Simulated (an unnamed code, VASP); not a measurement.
# Two plane-wave programs on WSe2

INCAR

```
SYSTEM = WSe2
ALGO     = Normal         ! electronic algorithm
EDIFF    = 1E-6           ! SCF threshold, eV
ENCUT    = 520            ! plane-wave cutoff, eV
GGA      = PE             ! functional
ISIF     = 2              ! what is computed and relaxed
ISMEAR   = -1             ! smearing method
LASPH    = .True.         ! aspherical terms in the spheres
LCHARG   = .False.        ! write CHGCAR
LREAL    = .False.        ! projectors in reciprocal space
LWAVE    = .False.        ! write WAVECAR
NBANDS   = 20             ! bands
NELM     = 60             ! most SCF steps
PREC     = Accurate       ! precision mode
SIGMA    = 0.02           ! smearing width, eV
```

KPOINTS

```
k-points
0
Gamma
  6 6 6
  0 0 0
```

POSCAR

```
WSe2
1.0
    1.6433003395      0.9487598934      6.4972670243
   -1.6433003395      0.9487598934      6.4972670243
    0.0000000000     -1.8975197868      6.4972670243
W Se
1 2
Direct
    0.0000000000      0.0000000000      0.0000000000
    0.2462563273      0.2462563273      0.2462563273
    0.7537436727      0.7537436727      0.7537436727
```

Input for the unnamed code:

```yaml
crystal:
  lattice:
    - [1.6433003395, 0.9487598934, 6.4972670243]
    - [-1.6433003395, 0.9487598934, 6.4972670243]
    - [0.0, -1.8975197868, 6.4972670243]
  atoms:
    - { symbol: W, position: [0.0, 0.0, 0.0] }
    - { symbol: Se, position: [0.2462563273, 0.2462563273, 0.2462563273] }
    - { symbol: Se, position: [0.7537436727, 0.7537436727, 0.7537436727] }
kpoints:
  mp_grid: { grid: [6, 6, 6] }
hamiltonian:
  xc: pbe
scf:
  occupations: { method: fermi_dirac, width: 0.02 }
  n_extra_bands: 4
output:
  forces: true
  stress: true
  eigenvalues: true
```

Alike in both runs: task single point; functional PBE; k mesh 6 × 6 × 6; occupations fermi-dirac, width 0.02 eV; no spin polarisation.

|  | VASP | unnamed code |
| --- | --- | --- |
| version | VASP 6.6.1 | unnamed code |
| potentials or method | VASP PAW PBE potentials, release 64 (W_sv, Se) | plane waves, PAW |
| plane-wave cutoff (eV) | 520 | 420 |
| valence electrons in the cell | 26 | 46 |

|  | VASP | unnamed code | unnamed code less VASP |
| --- | --- | --- | --- |
| pressure (GPa) | 3.5 | 3.2 | -0.29 |
| traceless stress, the component that is largest in VASP (GPa) | 1.69 | 1.64 | -0.046 |
| rms of the force components (eV/Å) | 0.160 | 0.141 | -0.0188 |

Atom by atom the forces differ by 0.019 eV/Å (rms over components). VASP's potentials hold 26 valence electrons a cell and the unnamed code's 46, so a difference there can come from the potentials and not from the codes.

The k mesh is coarse, so the values compare programs but aren't converged. Neither program's run includes spin-orbit coupling.

How long it took:

|  | unnamed code | VASP |
| --- | --- | --- |
| wall time | 2.1 s | not given |
| run on | 4 threads | 1 core |
| processor | not recorded | Intel Xeon Platinum 8259CL (Skylake/Cascade Lake) |
| launch command | `dft run input.yaml --threads 4 --pin off --max-ram 3686MiB --backend cpu --events-out ev --progress --plain --runs-dir out` | `mpirun -np 1 vasp_std > vasp.out` |

Each time is that of a single run on a host shared with other jobs, which can slow it. A time includes anything else that the run computed. The unnamed code was a development build. These times show the scale of the cost.
